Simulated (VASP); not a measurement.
# CuCl (F-43m) in VASP: elastic constants with r2SCAN+D3(BJ)

Aim: the elastic constants of CuCl with r2SCAN+D3(BJ).

Everything below comes from runs of VASP 6.6.1. Logs are shortened: lines on timing, memory, paths and dates and some standing lists are left out, and cuts for length are marked.

### 1 The cell of the first run

The structure is cubic, space group F-43m (No. 216). The conventional cell has a = 5.224 Å, b = 5.224 Å, c = 5.224 Å, α = 90.00°, β = 90.00°, γ = 90.00°. Within 3.0 Å of Cu (site symmetry -43m) lie 4 Cl at 2.26 Å. Cl (site symmetry -43m) has 4 Cu at 2.26 Å within 3.0 Å.

### 2 Elastic constants, r2SCAN+D3(BJ)

Contents of INCAR:

```
ALGO = Normal
EDIFF = 1E-8
ENCUT = 660
GGA_COMPAT = F
IBRION = 6
ISIF = 3
ISMEAR = 0
IVDW = 12
KPAR = 4
LASPH = T
LCHARG = F
LMIXTAU = T
LREAL = F
LWAVE = F
METAGGA = R2SCAN
NBANDS = 16
NELM = 120
NFREE = 2
NSW = 1
POTIM = 0.015
PREC = Accurate
SIGMA = 0.01
VDW_A1 = 0.49484001
VDW_A2 = 5.73083694
VDW_S6 = 1.0
VDW_S8 = 0.78981345
```

Contents of KPOINTS:

```
k-points
0
Gamma
  10 10 10
```

Contents of POSCAR:

```
CuCl
1.0
    0.0000000000      2.6121000000      2.6121000000
    2.6121000000      0.0000000000      2.6121000000
    2.6121000000      2.6121000000      0.0000000000
Cu Cl
1 1
Direct
    0.0000000000      0.0000000000      0.0000000000
    0.2500000000      0.2500000000      0.2500000000
```

Potentials or basis: VASP PAW PBE potentials, release 64 (Cu, Cl).

Launch:

```
cat potpaw_PBE.64/Cu/POTCAR potpaw_PBE.64/Cl/POTCAR > POTCAR
mpirun -np 4 vasp_std > vasp.out
```

OUTCAR:

```text
EDIFF = 1E-8
   ENCUT = 660
   IBRION = 6
   ISIF = 3
   ISMEAR = 0
   IVDW = 12
   LASPH = T
   LREAL = F
   METAGGA = R2SCAN
   NELM = 120
   NFREE = 2
   NSW = 1
   POTIM = 0.015
   PREC = Accurate
 IVDW          = 12

 ion  position               nearest neighbor table
   1  0.000  0.000  0.000-   2 2.26   2 2.26   2 2.26   2 2.26
   2  0.250  0.250  0.250-   1 2.26   1 2.26   1 2.26   1 2.26

  LATTYP: Found a face centered cubic cell.
 ALAT       =     5.2242000000

  Lattice vectors:

 A1 = (   0.0000000000,   2.6121000000,   2.6121000000)
 A2 = (   2.6121000000,   0.0000000000,   2.6121000000)
 A3 = (   2.6121000000,   2.6121000000,   0.0000000000)

Analysis of symmetry for initial positions (statically):
=====================================================================
 Subroutine PRICEL returns:
 Original cell was already a primitive cell.

 Routine SETGRP: Setting up the symmetry group for a
 face centered cubic supercell.

 Subroutine GETGRP returns: Found 24 space group operations
 (whereof 24 operations were pure point group operations)
 out of a pool of 48 trial point group operations.

The static configuration has the point symmetry T_d .

Analysis of symmetry for dynamics (positions and initial velocities):
=====================================================================
 Subroutine PRICEL returns:
 Original cell was already a primitive cell.

 Routine SETGRP: Setting up the symmetry group for a
 face centered cubic supercell.

 Subroutine GETGRP returns: Found 24 space group operations
 (whereof 24 operations were pure point group operations)
 out of a pool of 48 trial point group operations.

The dynamic configuration has the point symmetry T_d .

 Subroutine INISYM returns: Found 24 space group operations
 (whereof 24 operations are pure point group operations),
 and found     1 'primitive' translations

[... 351 lines left out ...]
  free energy    TOTEN  =       -17.92466002 eV

  energy without entropy =      -17.92466002  energy(sigma->0) =      -17.92466002

 E-fermi :   4.8856     XC(G=0): -10.5615

 val. band max:        4.8338964791   @ k =   0.0000   0.0000   0.0000
 cond. band min:       5.9508692238   @ k =   0.0000   0.0000   0.0000
 fundamental gap:      1.1169727447
 Fermi energy:         4.8856201387

 k-point     1 :       0.0000    0.0000    0.0000
  band No.  band energies     occupation
      1     -13.6337      2.00000
      2      -0.9129      2.00000
      3      -0.8832      2.00000
      4      -0.8532      2.00000
      5       2.9634      2.00000
      6       2.9638      2.00000
[... 433 lines left out ...]
      3      -1.0401      2.00000
      4      -0.9507      2.00000
      5       2.7078      2.00000
      6       3.1396      2.00000
[... 8 lines left out ...]
     15      18.4013      0.00000
     16      21.4623      0.00000

 [... further k-points ...]

------------------------ aborting loop because EDIFF is reached ----------------------------------------

 Edisp (eV)   -0.29660

 E8    (eV) :    -0.0880
[... 25 lines left out ...]
  FREE ENERGIE OF THE ION-ELECTRON SYSTEM (eV)
  ---------------------------------------------------
  free  energy   TOTEN  =       -18.2212576610 eV

  energy  without entropy=      -18.2212576610  energy(sigma->0) =      -18.22125766

 INTERNAL STRAIN TENSORS FROM STRAINED CELLS
 ============================================

 INTERNAL STRAIN TENSOR FOR ION    1 for displacements in x,y,z  (eV/Angst):
          X           Y           Z          XY          YZ          ZX
  --------------------------------------------------------------------------------
  x     0.00000    -0.00000    -0.00000     0.00000     6.35124     0.00000
  y    -0.00000    -0.00000    -0.00000    -0.00000     0.00000     6.35785
  z    -0.00000     0.00000     0.00000     6.35737     0.00000     0.00000

 INTERNAL STRAIN TENSORS FROM DISPLACED ATOMS
 ============================================

 INTERNAL STRAIN TENSOR FOR ION    1 for displacements in x,y,z  (eV/Angst):
          X           Y           Z          XY          YZ          ZX
  --------------------------------------------------------------------------------
  x     0.00000    -0.00000    -0.00000     0.00000     6.39252     0.00000
  y     0.00000     0.00000    -0.00000     0.00000     0.00000     6.39252
  z    -0.00000     0.00000     0.00000     6.39252     0.00000     0.00000

 INTERNAL STRAIN TENSOR FOR ION    2 for displacements in x,y,z  (eV/Angst):
          X           Y           Z          XY          YZ          ZX
  --------------------------------------------------------------------------------
  x     0.00000    -0.00000     0.00000     0.00000    -6.28307     0.00000
  y    -0.00000    -0.00000     0.00000     0.00000     0.00000    -6.28307
  z     0.00000     0.00000     0.00000    -6.28307     0.00000     0.00000

 Eigenvectors and eigenvalues of the dynamical matrix
 ----------------------------------------------------

   1 f  =    5.928167 THz    37.247769 2PiTHz  197.742352 cm-1    24.516916 meV
             X         Y         Z           dx          dy          dz
      0.000000  0.000000  0.000000     0.000000    0.598441    0.000000
      1.306050  1.306050  1.306050     0.000000   -0.801167    0.000000
[... 21 lines left out ...]
   6 f/i=    0.000105 THz     0.000659 2PiTHz    0.003501 cm-1     0.000434 meV
             X         Y         Z           dx          dy          dz
      0.000000  0.000000  0.000000     0.000000    0.000000    0.801167
      1.306050  1.306050  1.306050     0.000000    0.000000    0.598441

--------------------------------------------------------------------------------------------------------

 ELASTIC MODULI CONTR FROM IONIC RELAXATION (kBar)
 Direction    XX          YY          ZZ          XY          YZ          ZX
 --------------------------------------------------------------------------------
 XX          -0.0000     -0.0000      0.0000      0.0000      0.0000     -0.0000
 YY          -0.0000     -0.0000      0.0000      0.0000     -0.0000     -0.0000
 ZZ           0.0000      0.0000     -0.0000      0.0000      0.0000      0.0000
 XY           0.0000      0.0000      0.0000   -551.7382     -0.0000      0.0000
 YZ           0.0000     -0.0000      0.0000     -0.0000   -551.7382      0.0000
 ZX          -0.0000     -0.0000      0.0000      0.0000      0.0000   -551.7382
 --------------------------------------------------------------------------------

 TOTAL ELASTIC MODULI (kBar)
 Direction    XX          YY          ZZ          XY          YZ          ZX
 --------------------------------------------------------------------------------
 XX         783.4151    729.4744    729.4744      0.0000     -0.0000      0.0000
 YY         729.4744    783.4151    729.4744      0.0000      0.0000     -0.0000
 ZZ         729.4744    729.4744    783.4151      0.0000      0.0000      0.0000
 XY           0.0000      0.0000      0.0000     48.3911     -0.0000      0.0000
 YZ          -0.0000      0.0000      0.0000     -0.0000     48.3911      0.0000
 ZX           0.0000     -0.0000      0.0000      0.0000      0.0000     48.3911
 --------------------------------------------------------------------------------
```

stdout:

```text
POSCAR found type information on POSCAR CuCl
 POSCAR found :  2 types and       2 ions
 scaLAPACK will be used
 -----------------------------------------------------------------------------
|                                                                             |
|                                                                             |
|     You enforced a specific xc type in the INCAR file but a different       |
|     I HOPE YOU KNOW WHAT YOU ARE DOING!                                     |
|                                                                             |
[... 33 lines left out ...]
 Finite differences progress:
 bond charge predicted
 Finite differences progress:
 bond charge predicted
 Finite differences progress:
 bond charge predicted
 Finite differences progress:
 bond charge predicted
 Finite differences progress:
 bond charge predicted
 Finite differences progress:
```

Run time: 33 min. Hardware: 4 MPI ranks of Intel Xeon Platinum 8488C (Sapphire Rapids), shared host; peak memory 0.49 GiB.

What came out:

```yaml
Elastic_constants_C11_C12_C44: 82, 77, 5 GPa
Voigt_bulk_modulus: 79 GPa
Highest_phonon_frequency_at_Γ_LO-TO_splitting_left_out: 198 cm⁻¹
Dispersion_energy_per_atom: -0.148 eV
```

Phonon frequencies in cm⁻¹ (negative: imaginary):
| q point | frequencies |
| --- | --- |
| (0.000, 0.000, 0.000) | 0 0 0 198 198 198 |

Elastic tensor in Voigt notation (GPa, in the Cartesian axes of the cell as first typed):
```
82 77 77  0  0  0
77 82 77  0  0  0
77 77 82  0  0  0
 0  0  0  5  0  0
 0  0  0  0  5  0
 0  0  0  0  0  5
```

Clamped-ion elastic tensor (GPa):
```
82 77 77  0  0  0
77 82 77  0  0  0
77 77 82  0  0  0
 0  0  0 60  0  0
 0  0  0  0 60  0
 0  0  0  0  0 60
```

Pressure term: the cell is under a pressure of 3.9 GPa, the mean of the first three numbers on OUTCAR's first "in kB" line. With IBRION = 6, VASP's tables follow a convention in which the nine constants of the upper-left block (C11, C12, …, C33) lack the cell's pressure, while stability, moduli and sound speeds follow from the slopes of stress against strain, which include it. So 3.9 GPa was added to those nine, and the others, such as C44, are unchanged. That makes C11 82 GPa in place of 78, and the Voigt bulk modulus 79 GPa in place of 75. The table in the OUTCAR excerpt is as VASP printed it.

Caveat: the cell is under stress, which shifts elastic constants; the PAW data sets were made with another functional, which shifts forces and pressure a little.
